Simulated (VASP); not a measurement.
# Al3Ge2Ru (P4mm) in VASP: a series of runs

Al3Ge2Ru is run at these levels: PBE; tasks: single point, relaxation of cell and atoms.

Program: VASP 6.6.1. These are calculated values, not measurements. Logs are shortened: lines on timing, memory, paths and dates and some standing lists are left out, and cuts for length are marked.

### 1 The cell of the first run

The structure is tetragonal, space group P4mm (No. 99). Conventional cell: a = 3.758 Å, b = 3.758 Å, c = 6.890 Å, α = 90.00°, β = 90.00°, γ = 90.00°. Within 2.7 Å of Al (site symmetry 4mm) lie 4 Al at 2.01 Å and 1 Ge at 2.23 Å. Al (site symmetry 2mm) has 6 Al at 2.01 to 2.66 Å and 4 Ge at 2.41 to 2.42 Å and 2 Ru at 2.77 Å within 2.8 Å. Within 3.2 Å of Ge (site symmetry 4mm) lie 4 Al at 2.42 Å and 4 Ge at 2.66 Å. Ge (site symmetry 4mm) has 5 Al at 2.23 to 2.41 Å and 4 Ge at 2.66 Å within 3.0 Å. Ru (site symmetry 4mm) has 8 Al at 2.77 to 2.96 Å and 2 Ge at 3.33 to 3.56 Å and 4 Ru at 3.76 Å within 3.8 Å.

The cell was generated, and may not be a known phase.

### 2 Single point, PBE

INCAR reads:

```
SYSTEM = Al3Ge2Ru
PREC = Accurate
ENCUT = 520
EDIFF = 1E-7
ISMEAR = 0
SIGMA = 0.1
LREAL = .FALSE.
LASPH = .TRUE.
NELM = 100
ALGO = Normal
ISIF = 2
LWAVE = .FALSE.
LCHARG = .FALSE.
GGA = PE
NBANDS = 34
```

KPOINTS reads:

```
regular mesh
0
G
  4 4 4
  0 0 0
```

POSCAR reads:

```
Al3Ge2Ru
1.0
    3.7579071600      0.0000000000      0.0000000000
    0.0000000000      3.7579071600      0.0000000000
    0.0000000000      0.0000000000      6.8898861400
Al Ge Ru
3 2 1
Direct
    0.5000000000      0.5000000000      0.1321128000
    0.5000000000      0.0000000000      0.0268976600
    0.0000000000      0.5000000000      0.0268976600
    0.0000000000      0.0000000000      0.8056979900
    0.5000000000      0.5000000000      0.8083197900
    0.0000000000      0.0000000000      0.3224684800
```

Potentials or basis: VASP PAW PBE potentials, release 64 (Al, Ge_d, Ru_pv).

Started as:

```bash
$ cat potpaw_PBE.64/Al/POTCAR potpaw_PBE.64/Ge_d/POTCAR potpaw_PBE.64/Ru_pv/POTCAR > POTCAR
$ mpirun -np 1 vasp_std > vasp.out
```

OUTCAR:

```text
SYSTEM = Al3Ge2Ru
   PREC = Accurate
   ENCUT = 520
   EDIFF = 1E-7
   ISMEAR = 0
   LREAL = .FALSE.
   LASPH = .TRUE.
   NELM = 100
   ISIF = 2
   GGA = PE

 ion  position               nearest neighbor table
   1  0.500  0.500  0.132-   2 2.01   3 2.01   2 2.01   3 2.01   5 2.23   6 2.96   6 2.96   6 2.96
                             6 2.96
   2  0.500  0.000  0.027-   1 2.01   1 2.01   5 2.41   5 2.41   4 2.42   4 2.42   3 2.66   3 2.66
                             3 2.66   3 2.66   6 2.77   6 2.77
   3  0.000  0.500  0.027-   1 2.01   1 2.01   5 2.41   5 2.41   4 2.42   4 2.42   2 2.66   2 2.66
                             2 2.66   2 2.66   6 2.77   6 2.77
   4  0.000  0.000  0.806-   2 2.42   3 2.42   3 2.42   2 2.42   5 2.66   5 2.66   5 2.66   5 2.66

   5  0.500  0.500  0.808-   1 2.23   2 2.41   3 2.41   2 2.41   3 2.41   4 2.66   4 2.66   4 2.66
                             4 2.66
   6  0.000  0.000  0.322-   2 2.77   3 2.77   3 2.77   2 2.77   1 2.96   1 2.96   1 2.96   1 2.96

  LATTYP: Found a simple tetragonal cell.
 ALAT       =     3.7579071600
 C/A-ratio  =     1.8334370293

  Lattice vectors:

 A1 = (   3.7579071600,   0.0000000000,   0.0000000000)
 A2 = (   0.0000000000,   3.7579071600,   0.0000000000)
 A3 = (   0.0000000000,   0.0000000000,   6.8898861400)

Analysis of symmetry for initial positions (statically):
=====================================================================
 Subroutine PRICEL returns:
 Original cell was already a primitive cell.

 Routine SETGRP: Setting up the symmetry group for a
 simple tetragonal supercell.

 Subroutine GETGRP returns: Found  8 space group operations
 (whereof  8 operations were pure point group operations)
 out of a pool of 16 trial point group operations.

The static configuration has the point symmetry C_4v.

Analysis of symmetry for dynamics (positions and initial velocities):
=====================================================================
 Subroutine PRICEL returns:
 Original cell was already a primitive cell.

 Routine SETGRP: Setting up the symmetry group for a
 simple tetragonal supercell.

 Subroutine GETGRP returns: Found  8 space group operations
 (whereof  8 operations were pure point group operations)
 out of a pool of 16 trial point group operations.

The dynamic configuration has the point symmetry C_4v.

 Subroutine INISYM returns: Found  8 space group operations
 (whereof  8 operations are pure point group operations),
 and found     1 'primitive' translations

----------------------------------------------------------------------------------------

                                     Primitive cell

  volume of cell :      97.2981

  direct lattice vectors                    reciprocal lattice vectors
     3.757907160  0.000000000  0.000000000     0.266105563  0.000000000  0.000000000
     0.000000000  3.757907160  0.000000000     0.000000000  0.266105563  0.000000000
     0.000000000  0.000000000  6.889886140     0.000000000  0.000000000  0.145140279

  length of vectors
     3.757907160  3.757907160  6.889886140     0.266105563  0.266105563  0.145140279

  position of ions in fractional coordinates (direct lattice)
     0.500000000  0.500000000  0.132112800
     0.500000000  0.000000000  0.026897660
     0.000000000  0.500000000  0.026897660
     0.000000000  0.000000000  0.805697990
     0.500000000  0.500000000  0.808319790
     0.000000000  0.000000000  0.322468480

  ion indices of the primitive-cell ions
   primitive index   ion index
                 1           1
                 2           2
                 3           3
                 4           4
                 5           5
                 6           6

----------------------------------------------------------------------------------------

 KPOINTS: regular mesh

Automatic generation of k-mesh.
 Grid dimensions read from file:
 generate k-points for:    4    4    4

 Generating k-lattice:

  Cartesian coordinates                     Fractional coordinates (reciprocal lattice)
     0.066526391  0.000000000  0.000000000     0.250000000  0.000000000  0.000000000
     0.000000000  0.066526391  0.000000000     0.000000000  0.250000000  0.000000000
     0.000000000  0.000000000  0.036285070     0.000000000  0.000000000  0.250000000

  Length of vectors
     0.066526391  0.066526391  0.036285070

  Shift w.r.t. Gamma in fractional coordinates (k-lattice)
     0.000000000  0.000000000  0.000000000

 Subroutine IBZKPT returns following result:
 ===========================================

 Found     18 irreducible k-points:

 Following reciprocal coordinates:
            Coordinates               Weight
  0.000000  0.000000  0.000000      1.000000
  0.250000  0.000000  0.000000      4.000000
  0.500000  0.000000  0.000000      2.000000
  0.250000  0.250000  0.000000      4.000000
  0.500000  0.250000  0.000000      4.000000
  0.500000  0.500000  0.000000      1.000000
[... 10 lines left out ...]
  0.500000  0.250000  0.500000      4.000000
  0.500000  0.500000  0.500000      1.000000
   k-points           NKPTS =     18   k-points in BZ     NKDIM =     18   number of bands    NBANDS=     34
   number of dos      NEDOS =    301   number of ions     NIONS =      6
   total plane-waves  NPLWV =  42336
   dimension x,y,z NGX =    28 NGY =   28 NGZ =   54
   dimension x,y,z NGXF=    56 NGYF=   56 NGZF=  108
   ions per type =               3   2   1
   NGX,Y,Z   is equivalent  to a cutoff of  12.39, 12.39, 13.03 a.u.
   NGXF,Y,Z  is equivalent  to a cutoff of  24.77, 24.77, 26.06 a.u.
 SYSTEM =  Al3Ge2Ru
   PREC   = accura    normal or accurate (medium, high low for compatibility)
   ISTART =      0    job   : 0-new  1-cont  2-samecut
   ICHARG =      2    charge: 1-file 2-atom 10-const
   ISPIN  =      1    spin polarized calculation?
   LNONCOLLINEAR =      F non collinear calculations
   LSORBIT =      F    spin-orbit coupling
   LASPH  =      T    aspherical Exc in radial PAW
   ENCUT  =  520.0 eV  38.22 Ry    6.18 a.u.   6.99  6.99 12.81*2*pi/ulx,y,z
   NELM   =    100;   NELMIN=  2; NELMDL= -5     # of ELM steps
   EDIFF  = 0.1E-06   stopping-criterion for ELM
   LREAL  =      F    real-space projection
   EDIFFG = 0.1E-05   stopping-criterion for IOM
   NSW    =      0    number of steps for IOM
   IBRION =     -1    ionic relax: 0-MD 1-quasi-New 2-CG
   NFREE  =      0    steps in history (QN), initial steepest desc. (CG)
   ISIF   =      2    stress and relaxation
   ISYM   =      2    0-nonsym 1-usesym 2-fastsym
   POTIM  = 0.5000    time-step for ionic-motion
   TEBEG  =    0.0;   TEEND  =   0.0 temperature during run
   PSTRESS=    0.0 pullay stress
   NELECT =      51.0000    total number of electrons
   NUPDOWN=      -1.0000    fix difference up-down
   EMIN   =  10.00;   EMAX   =-10.00  energy-range for DOS
   EFERMI =   0.00;   METHOD = LEGACY
   ISMEAR =     0;   SIGMA  =   0.10  broadening in eV -4-tet -1-fermi 0-gaus
   EFERMI_NEDOS =   21; number of points for ismear=-14 and -15
   IALGO  =     38    algorithm
   IMIX   =      4    mixing-type and parameters
     AMIX     =   0.40;   BMIX     =  1.00
     AMIX_MAG =   1.60;   BMIX_MAG =  1.00
  volume/ion in A,a.u.               =      16.22       109.43
  Fermi-wavevector in a.u.,A,eV,Ry     =   1.319968  2.494378 23.705654  1.742316
  Thomas-Fermi vector in A             =   2.449828
   LORBIT       =      0    0 simple, 1 ext, 2 COOP (PROOUT), +10 PAW based schemes
   GGA     = PE    functional components
   LHFCALC =     F    Hartree Fock is set to
   AEXX    =    0.0000 exact exchange contribution
   IVDW    =     0    specifies the selected vdW correction
   LEPSILON=     F    determine dielectric tensor
   LRPA    =     F    only Hartree local field effects (RPA)
 non-spin polarized calculation
 Gauss-broadening in eV      SIGMA  =   0.10
  energy-cutoff  :      520.00
  volume of cell :       97.30
 maximum number of plane-waves:      2638
 NGX is ok and might be reduce to    28
   NGX = 13   NGY = 13   NGZ = 25

 number of electron      50.9999965 magnetization

 Free energy of the ion-electron system (eV)
  ---------------------------------------------------
  ext. energy  EPLUGINS =         0.00000000
  ---------------------------------------------------
  free energy    TOTEN  =       -16.73331782 eV

  energy without entropy =      -16.70403336  energy(sigma->0) =      -16.71867559

 E-fermi :   8.0801     XC(G=0): -10.8321

 val. band max:        8.0790288633   @ k =   0.5000   0.0000   0.0000
 cond. band min:       8.0867098063   @ k =   0.5000   0.2500   0.0000
 fundamental gap:      0.0076809430
 Fermi energy:         8.0801223613

 k-point     1 :       0.0000    0.0000    0.0000
  band No.  band energies     occupation
      1     -33.9801      2.00000
      2     -33.9801      2.00000
      3     -33.9206      2.00000
      4     -17.1242      2.00000
      5     -17.0584      2.00000
      6     -17.0343      2.00000
[... 26 lines left out ...]
     33      12.5133      0.00000
     34      12.5133      0.00000

 k-point     2 :       0.2500    0.0000    0.0000
  band No.  band energies     occupation
      1     -33.9867      2.00000
      2     -33.9796      2.00000
      3     -33.9200      2.00000
      4     -17.0740      2.00000
      5     -17.0277      2.00000
      6     -17.0195      2.00000
[... 26 lines left out ...]
     33      12.6926      0.00000
     34      13.6275      0.00000

 k-point     3 :       0.5000    0.0000    0.0000
  band No.  band energies     occupation
      1     -33.9933      2.00000
      2     -33.9791      2.00000
      3     -33.9194      2.00000
      4     -17.0069      2.00000
      5     -16.9935      2.00000
      6     -16.9876      2.00000
[... 26 lines left out ...]
     33      12.5782      0.00000
     34      13.9681      0.00000
[... 482 lines left out ...]
 k-point    17 :       0.5000    0.2500    0.5000
  band No.  band energies     occupation
      1     -33.9927      2.00000
      2     -33.9856      2.00000
      3     -33.9188      2.00000
      4     -17.0359      2.00000
      5     -17.0126      2.00000
      6     -17.0040      2.00000
[... 26 lines left out ...]
     33      13.4202      0.00000
     34      14.1335      0.00000

 k-point    18 :       0.5000    0.5000    0.5000
  band No.  band energies     occupation
      1     -33.9921      2.00000
      2     -33.9921      2.00000
      3     -33.9183      2.00000
      4     -17.0587      2.00000
      5     -17.0363      2.00000
      6     -17.0139      2.00000
[... 26 lines left out ...]
     33      13.5808      0.00000
     34      13.5808      0.00000

------------------------ aborting loop because EDIFF is reached ----------------------------------------

  FORCE on cell =-STRESS in cart. coord.  units (eV):
  Direction    XX          YY          ZZ          XY          YZ          ZX
  --------------------------------------------------------------------------------------
  -------------------------------------------------------------------------------------
  Total       35.2669570     35.2669570     18.6909085      0.0000000      0.0000000     -0.0000000
  in kB      580.7302288    580.7302288    307.7774912      0.0000000      0.0000000     -0.0000000
  external PRESSURE =     489.7459829 kB  Pullay stress =       0.0000000 kB

 VOLUME and BASIS-vectors are now :
 -----------------------------------------------------------------------------
  energy-cutoff  :      520.00
  volume of cell :       97.30
      direct lattice vectors                 reciprocal lattice vectors
     3.757907160  0.000000000  0.000000000     0.266105563  0.000000000  0.000000000
     0.000000000  3.757907160  0.000000000     0.000000000  0.266105563  0.000000000
     0.000000000  0.000000000  6.889886140     0.000000000  0.000000000  0.145140279

 POSITION                                       TOTAL-FORCE (eV/Angst)
 -----------------------------------------------------------------------------------
      1.87895      1.87895      0.91024         0.000000     -0.000000     16.197059
      1.87895      0.00000      0.18532         0.000000      0.000000     -0.306128
      0.00000      1.87895      0.18532         0.000000     -0.000000     -0.306128
      0.00000      0.00000      5.55117        -0.000000      0.000000     -5.648642
      1.87895      1.87895      5.56923         0.000000      0.000000     -7.225178
      0.00000      0.00000      2.22177         0.000000      0.000000     -2.710982
 -----------------------------------------------------------------------------------
    total drift:                                0.000000      0.000000     -0.000113

  FREE ENERGIE OF THE ION-ELECTRON SYSTEM (eV)
  ---------------------------------------------------
  free  energy   TOTEN  =       -16.7333178183 eV

  energy  without entropy=      -16.7040333580  energy(sigma->0) =      -16.71867559
```

It took 31 s on 1 thread of Intel Xeon 6975P-C (Granite Rapids), shared host; peak memory 0.22 GiB.

Results:

| Item | Value |
| --- | --- |
| Free energy | -16.7333 eV |
| Pressure | 49.0 GPa |
| Largest force | 16.197 eV/Å |
| Band gap on the k mesh | zero (an odd number of electrons rules out a gap without spin polarisation) |

Forces in eV/Å, atoms in the order of the input:
```
Al   0.000  0.000 16.197
Al   0.000  0.000 -0.306
Al   0.000  0.000 -0.306
Ge   0.000  0.000 -5.649
Ge   0.000  0.000 -7.225
Ru   0.000  0.000 -2.711
```

Caveat: the k points lie up to 0.42 Å⁻¹ apart, too coarse for converged energies and pressures of a metal; forces of over 1 eV/Å act on the atoms, so gaps and moduli don't describe the material at rest.

### 3 Single point, PBE

This run uses another cell than the first one, of 16.80 Å³/atom.

INCAR reads:

```
SYSTEM = Al3Ge2Ru
  PREC = Accurate
  ENCUT = 520
  EDIFF = 1E-6
  ISMEAR = 0
  SIGMA = 0.1
  LREAL = .FALSE.
  LASPH = .TRUE.
  NELM = 60
  ALGO = Normal
  ISIF = 2
  LWAVE = .FALSE.
  LCHARG = .TRUE.
  GGA = PE
  LELF = .TRUE.
  LVHAR = .TRUE.
  NBANDS = 34
```

KPOINTS reads:

```
Automatic mesh
0
G
  4 4 4
  0 0 0
```

POSCAR reads:

```
Al3Ge2Ru
1.0
    3.9058240939      0.0000000000      0.0000000000
    0.0000000000      3.9058240939      0.0000000000
    0.0000000000      0.0000000000      6.6063352426
Al Ge Ru
3 2 1
Direct
    0.5000000000      0.5000000000      0.3706998871
    0.5000000000      0.0000000000      0.0324497064
    0.0000000000      0.5000000000      0.0324497064
    0.0000000000      0.0000000000      0.6543596511
    0.5000000000      0.5000000000      0.7597443804
    0.0000000000      0.0000000000      0.2726910487
```

Potentials or basis: VASP PAW PBE potentials, release 64 (Al, Ge_d, Ru_pv).

Started as:

```bash
$ cat potpaw_PBE.64/Al/POTCAR potpaw_PBE.64/Ge_d/POTCAR potpaw_PBE.64/Ru_pv/POTCAR > POTCAR
$ mpirun -np 1 vasp_std > vasp.out
```

OUTCAR:

```text
SYSTEM = Al3Ge2Ru
   PREC = Accurate
   ENCUT = 520
   EDIFF = 1E-6
   ISMEAR = 0
   LREAL = .FALSE.
   LASPH = .TRUE.
   NELM = 60
   ISIF = 2
   GGA = PE

 ion  position               nearest neighbor table
   1  0.500  0.500  0.371-   5 2.57   6 2.84   6 2.84   6 2.84   6 2.84   2 2.97   3 2.97   3 2.97
                             2 2.97
   2  0.500  0.000  0.032-   6 2.52   6 2.52   5 2.66   5 2.66   3 2.76   3 2.76   3 2.76   3 2.76
                             1 2.97   1 2.97
   3  0.000  0.500  0.032-   6 2.52   6 2.52   5 2.66   5 2.66   2 2.76   2 2.76   2 2.76   2 2.76
                             1 2.97   1 2.97
   4  0.000  0.000  0.654-   6 2.52   5 2.85   5 2.85   5 2.85   5 2.85
   5  0.500  0.500  0.760-   1 2.57   2 2.66   3 2.66   2 2.66   3 2.66   4 2.85   4 2.85   4 2.85
[... 869 lines left out ...]
  Total       -0.0471902     -0.0471902     -0.0585174      0.0000000      0.0000000     -0.0000000
  in kB       -0.7501986     -0.7501986     -0.9302719      0.0000000      0.0000000     -0.0000000
  external PRESSURE =      -0.8102230 kB  Pullay stress =       0.0000000 kB

 VOLUME and BASIS-vectors are now :
 -----------------------------------------------------------------------------
  energy-cutoff  :      520.00
  volume of cell :      100.78
      direct lattice vectors                 reciprocal lattice vectors
     3.905824094  0.000000000  0.000000000     0.256027915  0.000000000  0.000000000
     0.000000000  3.905824094  0.000000000     0.000000000  0.256027915  0.000000000
     0.000000000  0.000000000  6.606335243     0.000000000  0.000000000  0.151369854

 POSITION                                       TOTAL-FORCE (eV/Angst)
 -----------------------------------------------------------------------------------
      1.95291      1.95291      2.44897         0.000000      0.000000     -0.002703
      1.95291      0.00000      0.21437         0.000000     -0.000000     -0.009303
      0.00000      1.95291      0.21437         0.000000     -0.000000     -0.009303
      0.00000      0.00000      4.32292         0.000000     -0.000000      0.007523
      1.95291      1.95291      5.01913         0.000000     -0.000000      0.019340
      0.00000      0.00000      1.80149         0.000000     -0.000000     -0.005554
 -----------------------------------------------------------------------------------
    total drift:                                0.000000      0.000000      0.000700

  FREE ENERGIE OF THE ION-ELECTRON SYSTEM (eV)
  ---------------------------------------------------
  free  energy   TOTEN  =       -30.2166549100 eV

  energy  without entropy=      -30.2012153570  energy(sigma->0) =      -30.20893513
```

Wall time 28 s (1 thread of Intel Xeon 6975P-C (Granite Rapids), shared host); peak memory 0.23 GiB.

Results:

```yaml
Free_energy: -30.2167 eV
Pressure: -0.1 GPa
Largest_force: 0.019 eV/Å
Band_gap_on_the_k_mesh: zero (an odd number of electrons rules out a gap without spin polarisation)
```

Forces in eV/Å, atoms in the order of the input:
```
Al   0.000  0.000 -0.003
Al   0.000  0.000 -0.009
Al   0.000  0.000 -0.009
Ge   0.000  0.000  0.008
Ge   0.000  0.000  0.019
Ru   0.000  0.000 -0.006
```

Caveat: the k points lie up to 0.40 Å⁻¹ apart, too coarse for converged energies and pressures of a metal.

[end of part 1 of 2]

The gap in the log of VASP goes by the Fermi energy; the results here count the filled bands.